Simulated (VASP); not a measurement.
# SnP5 (P6/mmm) in VASP: a series of runs

The runs below take SnP5 through single point, relaxation of cell and atoms, with PBE.

Program: VASP 6.6.1. These are calculated values, not measurements. Logs are shortened: lines on timing, memory, paths and dates and some standing lists are left out, and cuts for length are marked.

**1. The cell of the first run**

It takes space group P6/mmm (No. 191, hexagonal). Conventional cell: a = 4.887 Å, b = 4.887 Å, c = 7.854 Å, α = 90.00°, β = 90.00°, γ = 120.00°. Sn (site symmetry 6/mmm) has 2 P at 2.81 Å within 3.7 Å. P (site symmetry mmm) has 8 P at 2.44 to 2.69 Å within 3.2 Å. P (site symmetry 6mm) has 7 P at 2.24 to 2.69 Å and 1 Sn at 2.81 Å within 3.0 Å.

The cell was generated, and may not be a known phase.

**2. Single point, PBE**

Contents of INCAR:

```
PREC = Accurate
ENCUT = 500
EDIFF = 1E-6
ISMEAR = 0
SIGMA = 0.1
LREAL = F
LASPH = T
NELM = 120
ALGO = Normal
ISIF = 2
LWAVE = F
LCHARG = F
GGA = PE
NBANDS = 28
GGA_COMPAT = F
```

Contents of KPOINTS:

```
Automatic mesh
0
Gamma
  12 12 6
```

Contents of POSCAR:

```
SnP5
1.0
    4.8874756971      0.0000000000      0.0000000000
   -2.4437378485      4.2326781140      0.0000000000
    0.0000000000      0.0000000000      7.8540476217
Sn P
1 5
Direct
    0.0000000000      0.0000000000      0.5000000000
    0.5000000000      0.0000000000      0.0000000000
    0.0000000000      0.5000000000      0.0000000000
    0.5000000000      0.5000000000      0.0000000000
    0.0000000000      0.0000000000      0.1425260746
    0.0000000000      0.0000000000      0.8574739254
```

Potentials or basis: VASP PAW PBE potentials, release 64 (Sn_d, P).

Command:

```console
$ cat potpaw_PBE.64/Sn_d/POTCAR potpaw_PBE.64/P/POTCAR > POTCAR
$ mpirun -np 1 vasp_std > vasp.out
```

OUTCAR:

```text
PREC = Accurate
   ENCUT = 500
   EDIFF = 1E-6
   ISMEAR = 0
   LREAL = F
   LASPH = T
   NELM = 120
   ISIF = 2
   GGA = PE

 ion  position               nearest neighbor table
   1  0.000  0.000  0.500-   5 2.81   6 2.81
   2  0.500  0.000  0.000-   4 2.44   4 2.44   3 2.44   3 2.44   5 2.69   5 2.69   6 2.69   6 2.69

   3  0.000  0.500  0.000-   2 2.44   2 2.44   4 2.44   4 2.44   5 2.69   6 2.69   5 2.69   6 2.69

   4  0.500  0.500  0.000-   2 2.44   2 2.44   3 2.44   3 2.44   5 2.69   6 2.69   5 2.69   6 2.69

   5  0.000  0.000  0.143-   6 2.24   3 2.69   3 2.69   4 2.69   4 2.69   2 2.69   2 2.69   1 2.81

   6  0.000  0.000  0.857-   5 2.24   3 2.69   3 2.69   4 2.69   4 2.69   2 2.69   2 2.69   1 2.81

  LATTYP: Found a hexagonal cell.
 ALAT       =     4.8874756971
 C/A-ratio  =     1.6069742559

  Lattice vectors:

 A1 = (   4.8874756971,   0.0000000000,   0.0000000000)
 A2 = (  -2.4437378485,   4.2326781140,   0.0000000000)
 A3 = (   0.0000000000,   0.0000000000,   7.8540476217)

Analysis of symmetry for initial positions (statically):
=====================================================================
 Subroutine PRICEL returns:
 Original cell was already a primitive cell.

 Routine SETGRP: Setting up the symmetry group for a
 hexagonal supercell.

 Subroutine GETGRP returns: Found 24 space group operations
 (whereof 24 operations were pure point group operations)
 out of a pool of 24 trial point group operations.

The static configuration has the point symmetry D_6h.

Analysis of symmetry for dynamics (positions and initial velocities):
=====================================================================
 Subroutine PRICEL returns:
 Original cell was already a primitive cell.

 Routine SETGRP: Setting up the symmetry group for a
 hexagonal supercell.

 Subroutine GETGRP returns: Found 24 space group operations
 (whereof 24 operations were pure point group operations)
 out of a pool of 24 trial point group operations.

The dynamic configuration has the point symmetry D_6h.

 Subroutine INISYM returns: Found 24 space group operations
 (whereof 24 operations are pure point group operations),
 and found     1 'primitive' translations

----------------------------------------------------------------------------------------

                                     Primitive cell

  volume of cell :     162.4776

  direct lattice vectors                    reciprocal lattice vectors
[... 100 lines left out ...]
   NFREE  =      0    steps in history (QN), initial steepest desc. (CG)
   ISIF   =      2    stress and relaxation
   ISYM   =      2    0-nonsym 1-usesym 2-fastsym
   POTIM  = 0.5000    time-step for ionic-motion
   TEBEG  =    0.0;   TEEND  =   0.0 temperature during run
   PSTRESS=    0.0 pullay stress
   NELECT =      39.0000    total number of electrons
   NUPDOWN=      -1.0000    fix difference up-down
   EMIN   =  10.00;   EMAX   =-10.00  energy-range for DOS
   EFERMI =   0.00;   METHOD = LEGACY
   ISMEAR =     0;   SIGMA  =   0.10  broadening in eV -4-tet -1-fermi 0-gaus
   EFERMI_NEDOS =   21; number of points for ismear=-14 and -15
   IALGO  =     38    algorithm
   IMIX   =      4    mixing-type and parameters
     AMIX     =   0.40;   BMIX     =  1.00
     AMIX_MAG =   1.60;   BMIX_MAG =  1.00
  volume/ion in A,a.u.               =      27.08       182.74
  Fermi-wavevector in a.u.,A,eV,Ry     =   1.017416  1.922637 14.083872  1.035135
  Thomas-Fermi vector in A             =   2.150816
   LORBIT       =      0    0 simple, 1 ext, 2 COOP (PROOUT), +10 PAW based schemes
   GGA     = PE    functional components
   LHFCALC =     F    Hartree Fock is set to
   AEXX    =    0.0000 exact exchange contribution
   IVDW    =     0    specifies the selected vdW correction
   LEPSILON=     F    determine dielectric tensor
   LRPA    =     F    only Hartree local field effects (RPA)
 non-spin polarized calculation
 Gauss-broadening in eV      SIGMA  =   0.10
  energy-cutoff  :      500.00
  volume of cell :      162.48
 maximum number of plane-waves:      4161
 NGX is ok and might be reduce to    36

 number of electron      38.9999993 magnetization

 Free energy of the ion-electron system (eV)
  ---------------------------------------------------
  ext. energy  EPLUGINS =         0.00000000
  ---------------------------------------------------
  free energy    TOTEN  =       -25.55910188 eV

  energy without entropy =      -25.53627435  energy(sigma->0) =      -25.54768811

 E-fermi :   4.1656     XC(G=0):  -8.3720

 val. band max:        4.1603810017   @ k =   0.0833   0.0000   0.5000
 cond. band min:       4.1672687092   @ k =   0.0833   0.0000   0.3333
 fundamental gap:      0.0068877075
 Fermi energy:         4.1656142682

 k-point     1 :       0.0000    0.0000    0.0000
  band No.  band energies     occupation
      1     -17.6645      2.00000
      2     -17.6429      2.00000
      3     -17.6429      2.00000
      4     -17.6385      2.00000
      5     -17.6385      2.00000
      6     -11.8774      2.00000
[... 733 lines left out ...]
     27       7.8808      0.00000
     28       8.5845      0.00000

 [... further k-points ...]

------------------------ aborting loop because EDIFF is reached ----------------------------------------

  FORCE on cell =-STRESS in cart. coord.  units (eV):
  Direction    XX          YY          ZZ          XY          YZ          ZX
  --------------------------------------------------------------------------------------
  -------------------------------------------------------------------------------------
  Total       -0.1772307     -0.1772307     -0.1240472     -0.0000000     -0.0000000      0.0000000
  in kB       -1.7476564     -1.7476564     -1.2232186     -0.0000000     -0.0000000      0.0000000
  external PRESSURE =      -1.5728438 kB  Pullay stress =       0.0000000 kB

 VOLUME and BASIS-vectors are now :
 -----------------------------------------------------------------------------
  energy-cutoff  :      500.00
  volume of cell :      162.48
      direct lattice vectors                 reciprocal lattice vectors
     4.887475697  0.000000000  0.000000000     0.204604598  0.118128520  0.000000000
    -2.443737849  4.232678114  0.000000000     0.000000000  0.236257039  0.000000000
     0.000000000  0.000000000  7.854047622     0.000000000  0.000000000  0.127322885

 POSITION                                       TOTAL-FORCE (eV/Angst)
 -----------------------------------------------------------------------------------
      0.00000      0.00000      3.92702         0.000000      0.000000      0.000000
      2.44374      0.00000      0.00000         0.000000      0.000000      0.000000
     -1.22187      2.11634      0.00000         0.000000      0.000000      0.000000
      1.22187      2.11634      0.00000         0.000000      0.000000      0.000000
      0.00000      0.00000      1.11941         0.000000      0.000000     -0.055847
      0.00000      0.00000      6.73464        -0.000000     -0.000000      0.055847
 -----------------------------------------------------------------------------------
    total drift:                                0.000000     -0.000000     -0.000000

  FREE ENERGIE OF THE ION-ELECTRON SYSTEM (eV)
  ---------------------------------------------------
  free  energy   TOTEN  =       -25.5591018782 eV

  energy  without entropy=      -25.5362743483  energy(sigma->0) =      -25.54768811
```

OSZICAR:

```text
N       E                     dE             d eps       ncg     rms          rms(c)
DAV:   1     0.265634973497E+03    0.26563E+03   -0.16062E+04  4260   0.129E+03
DAV:   2     0.802766211189E+01   -0.25761E+03   -0.24714E+03  4652   0.309E+02
DAV:   3    -0.246762192156E+02   -0.32704E+02   -0.31694E+02  5556   0.108E+02
DAV:   4    -0.262374919708E+02   -0.15613E+01   -0.15339E+01  5212   0.241E+01
DAV:   5    -0.262894612892E+02   -0.51969E-01   -0.51838E-01  6272   0.456E+00    0.110E+01
DAV:   6    -0.257782936969E+02    0.51117E+00   -0.11114E+01  5380   0.665E+00    0.585E+00
DAV:   7    -0.255583878193E+02    0.21991E+00   -0.15333E+00  5124   0.373E+00    0.398E+00
DAV:   8    -0.255684992968E+02   -0.10111E-01   -0.14849E-01  5116   0.154E+00    0.440E-01
DAV:   9    -0.255585888875E+02    0.99104E-02   -0.63078E-02  5340   0.808E-01    0.167E-01
DAV:  10    -0.255589226751E+02   -0.33379E-03   -0.39021E-03  4760   0.248E-01    0.850E-02
DAV:  11    -0.255590751556E+02   -0.15248E-03   -0.81447E-04  5124   0.105E-01    0.271E-02
DAV:  12    -0.255590930134E+02   -0.17858E-04   -0.12969E-04  5012   0.476E-02    0.115E-02
DAV:  13    -0.255591004142E+02   -0.74008E-05   -0.18658E-05  5752   0.190E-02    0.428E-03
DAV:  14    -0.255591019233E+02   -0.15092E-05   -0.26223E-06  4272   0.836E-03    0.200E-03
DAV:  15    -0.255591018782E+02    0.45120E-07   -0.19251E-07  2852   0.227E-03
   1 F= -.25559102E+02 E0= -.25547688E+02  d E =-.228275E-01
```

It took 4.8 min on 1 thread of Intel Xeon Platinum 8259CL at 2.50GHz (Skylake/Cascade Lake), shared host; peak memory 0.44 GiB.

What came out:

- Free energy: -25.5591 eV
- Pressure: -0.2 GPa
- Largest force: 0.056 eV/Å
- Band gap on the k mesh: zero (an odd number of electrons rules out a gap without spin polarisation)

Forces in eV/Å, atoms in the order of the input:
```
Sn   0.000  0.000  0.000
P    0.000  0.000  0.000
P    0.000  0.000  0.000
P    0.000  0.000  0.000
P    0.000  0.000 -0.056
P    0.000  0.000  0.056
```

Levels at points of the mesh, in eV from the Fermi level:
```
           k point  band 16  band 17  band 18  band 19  band 20  band 21  band 22  band 23  band 24  band 25
(0.00, 0.00, 0.00)    -2.61    -1.47    -1.47    -0.06    -0.05    -0.05     0.96     0.96     3.37     3.37
(0.50, 0.00, 0.00)    -2.59    -2.24    -2.03    -1.85    -0.86    -0.19     0.62     0.87     0.96     2.77
(0.00, 0.00, 0.50)    -2.60    -1.64    -1.64    -0.06    -0.06     1.88     1.88     2.52     2.52     3.28
(0.50, 0.00, 0.50)    -2.72    -2.48    -1.85    -1.70    -0.55     0.61     0.95     1.13     2.92     2.99
```

Caveat: spin-orbit coupling is left out, which moves the levels of the heavy elements; an odd number of electrons without spin polarisation forces a metal; a magnetic or distorted state may lie lower.

**3. Relaxation of cell and atoms, PBE**

This run uses another cell than the first one, of 27.22 Å³/atom.

Contents of INCAR:

```
SYSTEM = SnP5
  PREC = Accurate
  ENCUT = 500
  EDIFF = 1E-7
  ISMEAR = 0
  SIGMA = 0.1
  LREAL = .False.
  LASPH = .True.
  NELM = 120
  ALGO = Normal
  ISIF = 3
  LWAVE = .False.
  LCHARG = .False.
  GGA = PE
  IBRION = 2
  NSW = 100
  EDIFFG = -0.01
  GGA_COMPAT = .False.
  NELMIN = 4
```

Contents of KPOINTS:

```
Automatic mesh
0
Gamma
  12 12 6
  0 0 0
```

Contents of POSCAR:

```
SnP5
1.0
    4.8423725982      0.0000000000      0.0000000000
   -2.4211862991      4.1936176846      0.0000000000
    0.0000000000      0.0000000000      8.0412683731
Sn P
1 5
Direct
    0.0000000000      0.0000000000      0.5000000000
    0.5000000000      0.0000000000      0.0000000000
    0.0000000000      0.5000000000      0.0000000000
    0.5000000000      0.5000000000      0.0000000000
    0.0000000000      0.0000000000      0.1439073362
    0.0000000000      0.0000000000      0.8560926638
```

Potentials or basis: VASP PAW PBE potentials, release 64 (Sn_d, P).

Command:

```console
$ cat potpaw_PBE.64/Sn_d/POTCAR potpaw_PBE.64/P/POTCAR > POTCAR
$ mpirun -np 1 vasp_std > vasp.out
```

Run time: 18 min. Hardware: 1 thread of Intel Xeon Platinum 8259CL at 2.50GHz (Skylake/Cascade Lake), shared host; peak memory 0.43 GiB.

The run converged. Its results:

| Property | Result |
| --- | --- |
| Free energy | -25.5597 eV |
| Relaxed volume | 27.01 Å³/atom |
| Relaxed cell | a = 4.881 Å, b = 4.881 Å, c = 7.853 Å, α = 90.00°, β = 90.00°, γ = 120.00° |
| Space group after relaxing (to 0.1 Å) | P6/mmm (No. 191) |
| Energy gained by relaxing | 6.0 meV/atom |
| Ionic steps | 8 |
| Pressure after relaxing | 0.0 GPa |
| Band gap on the k mesh | zero (an odd number of electrons rules out a gap without spin polarisation) |

Step by step:
```csv
step,energy change (eV),largest force (eV/Å),pressure (GPa),volume (Å³)
1,0.0000,0.3555,-0.31,163.29
2,-0.0331,0.0096,0.09,162.02
3,-0.0344,0.0842,0.19,161.73
4,-0.0344,0.0949,0.21,161.70
5,-0.0356,0.0249,-0.07,162.48
6,-0.0356,0.0276,-0.06,162.45
7,-0.0357,0.0136,-0.03,162.25
8,-0.0358,0.0010,0.00,162.05
```

Final structure:
```xyz
6
Lattice="4.8814 0.0000 0.0000 -2.4407 4.2274 0.0000 0.0000 0.0000 7.8528" Properties=species:S:1:pos:R:3 pbc="T T T"
Sn    0.0000    0.0000    3.9264
P     2.4407    0.0000    0.0000
P    -1.2204    2.1137    0.0000
P     1.2204    2.1137    0.0000
P     0.0000    0.0000    1.1162
P     0.0000    0.0000    6.7366
```

Levels at points of the mesh, in eV from the Fermi level:
```tsv
k point	band 16	band 17	band 18	band 19	band 20	band 21	band 22	band 23
(0.00, 0.00, 0.00)	-2.63	-1.48	-1.48	-0.05	-0.05	-0.05	0.98	0.98
(0.50, 0.00, 0.00)	-2.60	-2.26	-2.04	-1.86	-0.87	-0.18	0.62	0.88
(0.00, 0.00, 0.50)	-2.60	-1.64	-1.64	-0.06	-0.06	1.89	1.89	2.53
(0.50, 0.00, 0.50)	-2.72	-2.50	-1.86	-1.71	-0.56	0.62	0.95	1.13
```

Caveat: spin-orbit coupling is left out, which moves the levels of the heavy elements; an odd number of electrons without spin polarisation forces a metal; a magnetic or distorted state may lie lower.
